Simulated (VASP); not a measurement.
# MnO (Fm-3m) in VASP: single point with PBE+U

Aim: the single point of MnO with PBE+U.

All numbers are computed with VASP 6.6.1; they aren't measurements. Logs are shortened: lines on timing, memory, paths and dates and some standing lists are left out, and cuts for length are marked.

## Step 1: The cell of the first run

It takes space group Fm-3m (No. 225, cubic). Conventional cell: a = 4.415 Å, b = 4.415 Å, c = 4.415 Å, α = 90.00°, β = 90.00°, γ = 90.00°. Within 2.9 Å of Mn (site symmetry m-3m) lie 6 O at 2.21 Å. O (site symmetry m-3m) has 6 Mn at 2.21 Å within 2.9 Å.

## Step 2: Single point, PBE+U, collinear spin, antiferromagnetic start

INCAR reads:

```
SYSTEM = MnO
ALGO = Normal
EDIFF = 1E-7
ENCUT = 520
GGA = PE
ISIF = 2
ISMEAR = 0
ISPIN = 2
ISYM = 0
LASPH = .TRUE.
LCHARG = .FALSE.
LDAU = .TRUE.
LDAUJ = 0 0
LDAUL = 2 -1
LDAUPRINT = 1
LDAUTYPE = 2
LDAUU = 2.3 0
LMAXMIX = 4
LORBIT = 11
LREAL = .FALSE.
LWAVE = .FALSE.
MAGMOM = 4.5 -4.5 0 0
NBANDS = 31
NELM = 150
PREC = Accurate
SIGMA = 0.1
```

KPOINTS reads:

```
k-points
0
G
  5 8 7
  0 0 0
```

POSCAR reads:

```
MnO
1.0
   -2.2075000000     -4.4150000000     -2.2075000000
   -2.2075000000      0.0000000000     -2.2075000000
    2.2075000000      0.0000000000     -2.2075000000
Mn O
2 2
Direct
    0.0000000000      0.0000000000      0.0000000000
    0.5000000000      0.0000000000      0.5000000000
    0.0000000000      0.5000000000      0.5000000000
    0.5000000000      0.5000000000      0.0000000000
```

Potentials or basis: VASP PAW PBE potentials, release 64 (Mn_pv, O).

On the command line:

```console
> cat potpaw_PBE.64/Mn_pv/POTCAR potpaw_PBE.64/O/POTCAR > POTCAR
> mpirun -np 1 vasp_std > vasp.out
```

OUTCAR:

```text
SYSTEM = MnO
   EDIFF = 1E-7
   ENCUT = 520
   GGA = PE
   ISIF = 2
   ISMEAR = 0
   ISPIN = 2
   ISYM = 0
   LASPH = .TRUE.
   LORBIT = 11
   LREAL = .FALSE.
   NELM = 150
   PREC = Accurate

 ion  position               nearest neighbor table
   1  0.000  0.000  0.000-   3 2.21   3 2.21   3 2.21   4 2.21   3 2.21   4 2.21   2 3.12   2 3.12
                             2 3.12   2 3.12   2 3.12   2 3.12   2 3.12   2 3.12
   2  0.500  0.000  0.500-   4 2.21   4 2.21   3 2.21   4 2.21   4 2.21   3 2.21   1 3.12   1 3.12
                             1 3.12   1 3.12   1 3.12   1 3.12   1 3.12   1 3.12
   3  0.000  0.500  0.500-   1 2.21   1 2.21   1 2.21   2 2.21   1 2.21   2 2.21
   4  0.500  0.500  0.000-   2 2.21   2 2.21   1 2.21   2 2.21   2 2.21   1 2.21

IMPORTANT INFORMATION: All symmetrisations will be switched off!
NOSYMM: (Re-)initialisation of all symmetry stuff for point group C_1.

----------------------------------------------------------------------------------------

                                     Primitive cell

  volume of cell :      43.0291

  direct lattice vectors                    reciprocal lattice vectors
    -2.207500000 -4.415000000 -2.207500000     0.000000000 -0.226500566  0.000000000
    -2.207500000  0.000000000 -2.207500000    -0.226500566  0.226500566 -0.226500566
     2.207500000  0.000000000 -2.207500000     0.226500566  0.000000000 -0.226500566

  length of vectors
     5.407248607  3.121876439  3.121876439     0.226500566  0.392310489  0.320320173

  position of ions in fractional coordinates (direct lattice)
     0.000000000  0.000000000  0.000000000
     0.500000000  0.000000000  0.500000000
     0.000000000  0.500000000  0.500000000
     0.500000000  0.500000000  0.000000000

  ion indices of the primitive-cell ions
   primitive index   ion index
                 1           1
                 2           2
                 3           3
                 4           4

----------------------------------------------------------------------------------------

 KPOINTS: k-points

Automatic generation of k-mesh.
 Grid dimensions read from file:
[... 188 lines left out ...]
  o =  0.0273  v = -0.7231  0.6908 -0.0000  0.0000  0.0000  0.0000  0.0000  0.0000  0.0000  0.0000      0.0000  0.0000  0.0000  0.0000  0.0000  0.0000  0.0000  0.0000  0.0000  0.0000
  o =  0.0840  v = -0.0000 -0.0000  0.5000 -0.0000  0.8660  0.0000  0.0000  0.0000  0.0000  0.0000      0.0000  0.0000  0.0000  0.0000  0.0000  0.0000  0.0000  0.0000  0.0000  0.0000
  o =  0.0865  v =  0.0000 -0.0000 -0.8660 -0.0000  0.5000  0.0000  0.0000  0.0000  0.0000  0.0000      0.0000  0.0000  0.0000  0.0000  0.0000  0.0000  0.0000  0.0000  0.0000  0.0000
  o =  0.9256  v =  0.0000  0.0000  0.0000  0.0000  0.0000  0.7114  0.7028  0.0000 -0.0000  0.0000      0.0000  0.0000  0.0000  0.0000  0.0000  0.0000  0.0000  0.0000  0.0000  0.0000
  o =  0.9256  v =  0.0000  0.0000  0.0000  0.0000  0.0000  0.7028 -0.7114 -0.0000 -0.0000  0.0000      0.0000  0.0000  0.0000  0.0000  0.0000  0.0000  0.0000  0.0000  0.0000  0.0000
  o =  0.9347  v =  0.0000  0.0000  0.0000  0.0000  0.0000  0.0000  0.0000  0.0000  1.0000  0.0000      0.0000  0.0000  0.0000  0.0000  0.0000  0.0000  0.0000  0.0000  0.0000  0.0000
  o =  0.9733  v =  0.0000  0.0000  0.0000  0.0000  0.0000  0.0000 -0.0000  0.8660 -0.0000 -0.5000      0.0000  0.0000  0.0000  0.0000  0.0000  0.0000  0.0000  0.0000  0.0000  0.0000
  o =  0.9739  v =  0.0000  0.0000  0.0000  0.0000  0.0000 -0.0000 -0.0000  0.5000 -0.0000  0.8660      0.0000  0.0000  0.0000  0.0000  0.0000  0.0000  0.0000  0.0000  0.0000  0.0000

 number of electron      38.0000007 magnetization      -0.0000000

 Free energy of the ion-electron system (eV)
  ---------------------------------------------------
  ext. energy  EPLUGINS =         0.00000000
  ---------------------------------------------------
  free energy    TOTEN  =       -31.71265995 eV

  energy without entropy =      -31.71265717  energy(sigma->0) =      -31.71265856

 E-fermi :   7.7815     XC(G=0): -11.9367

 val. band max:        7.5572243815   @ k =   0.0000   0.5000   0.0000
 cond. band min:       8.0048341446   @ k =   0.0000   0.0000   0.0000
 fundamental gap:      0.4476097631
 Fermi energy:         7.7815381050

 spin component 1

 k-point     1 :       0.0000    0.0000    0.0000
  band No.  band energies     occupation
      1     -42.7119      1.00000
      2     -42.6863      1.00000
      3     -42.6863      1.00000
      4     -37.8453      1.00000
      5     -37.8060      1.00000
      6     -37.8059      1.00000
[... 1625 lines left out ...]
     30      21.6694      0.00000
     31      21.8256      0.00000

 [... further k-points ...]
[... 5 lines left out ...]
  --------------------------------------------------------------------------------------
  -------------------------------------------------------------------------------------
  Total        2.2487683      1.9527340      2.2487659      0.0001477      0.0001476     -0.0007278
  in kB       83.7323267     72.7095659     83.7322379      0.0055005      0.0054948     -0.0270978
  external PRESSURE =      80.0580435 kB  Pullay stress =       0.0000000 kB

 VOLUME and BASIS-vectors are now :
 -----------------------------------------------------------------------------
  energy-cutoff  :      520.00
  volume of cell :       43.03
      direct lattice vectors                 reciprocal lattice vectors
    -2.207500000 -4.415000000 -2.207500000     0.000000000 -0.226500566  0.000000000
    -2.207500000  0.000000000 -2.207500000    -0.226500566  0.226500566 -0.226500566
     2.207500000  0.000000000 -2.207500000     0.226500566  0.000000000 -0.226500566

 POSITION                                       TOTAL-FORCE (eV/Angst)
 -----------------------------------------------------------------------------------
      0.00000      0.00000      0.00000         0.000000      0.000000     -0.000000
      0.00000     -2.20750     -2.20750        -0.000000      0.000000      0.000000
      0.00000      0.00000     -2.20750         0.000000     -0.000000      0.000000
     -2.20750     -2.20750     -2.20750        -0.000000     -0.000000     -0.000000
 -----------------------------------------------------------------------------------
    total drift:                                0.000000      0.000000     -0.000000

  FREE ENERGIE OF THE ION-ELECTRON SYSTEM (eV)
  ---------------------------------------------------
  free  energy   TOTEN  =       -31.7126599510 eV

  energy  without entropy=      -31.7126571685  energy(sigma->0) =      -31.71265856

 total charge

# of ion       s       p       d       tot
------------------------------------------
    1        0.211   6.191   4.961  11.362
    2        0.211   6.191   4.961  11.362
    3        1.557   3.456   0.000   5.012
    4        1.557   3.456   0.000   5.012
--------------------------------------------------
tot          3.535  19.293   9.921  32.749

 magnetization (x)

# of ion       s       p       d       tot
------------------------------------------
    1        0.033   0.034   4.476   4.543
    2       -0.033  -0.034  -4.476  -4.543
    3        0.009   0.056   0.000   0.065
    4       -0.009  -0.056   0.000  -0.065
--------------------------------------------------
tot          0.000  -0.000   0.000  -0.000
```

stdout:

```text
POSCAR found type information on POSCAR MnO
 POSCAR found :  2 types and       4 ions
 scaLAPACK will be used
 LDA part: xc-table for (Slater+PW92), standard interpolation
 -----------------------------------------------------------------------------
|                                                                             |
|           W    W    AA    RRRRR   N    N  II  N    N   GGGG   !!!           |
|           W    W   A  A   R    R  NN   N  II  NN   N  G    G  !!!           |
|           W    W  A    A  R    R  N N  N  II  N N  N  G       !!!           |
|           W WW W  AAAAAA  RRRRR   N  N N  II  N  N N  G  GGG   !            |
|           WW  WW  A    A  R   R   N   NN  II  N   NN  G    G                |
|           W    W  A    A  R    R  N    N  II  N    N   GGGG   !!!           |
|                                                                             |
|     Your reciprocal lattice and k-lattice belong to different lattice       |
|     classes:                                                                |
|                                                                             |
|        The reciprocal lattice is simple tetragonal,                         |
|        whereas your k-lattice is simple monoclinic.                         |
|                                                                             |
|     Results are often still useful ...                                      |
|                                                                             |
 -----------------------------------------------------------------------------

 POSCAR, INCAR and KPOINTS ok, starting setup
 FFT: planning ... GRIDC
 FFT: planning ... GRID_SOFT
 FFT: planning ... GRID
 WAVECAR not read
 entering main loop
```

It took 4.9 min on 1 thread of Intel Xeon 8481C, shared host; peak memory 0.37 GiB.

Results:

```
Free energy                                           : -31.7127 eV
Pressure                                              : 8.0 GPa
Band gap on the k mesh                                : 0.45 eV
Net moment                                            : 0.00 μB per cell
Site moments                                          : Mn +4.54, -4.54; O +0.07, -0.07 μB
Valence electrons inside the program's atomic spheres : Mn 11.36; O 5.01
```

Eigenvalues of the final occupation matrices:
| site | spin | trace | eigenvalues |
| --- | --- | --- | --- |
| site 1 d | 1 | 4.73 | 0.93 0.93 0.93 0.97 0.97 |
| site 1 d | 2 | 0.25 | 0.02 0.03 0.03 0.08 0.09 |
| site 2 d | 1 | 0.25 | 0.02 0.03 0.03 0.08 0.09 |
| site 2 d | 2 | 4.73 | 0.93 0.93 0.93 0.97 0.97 |

Caveat: the cell stands under pressure. A k mesh can miss the band edges.
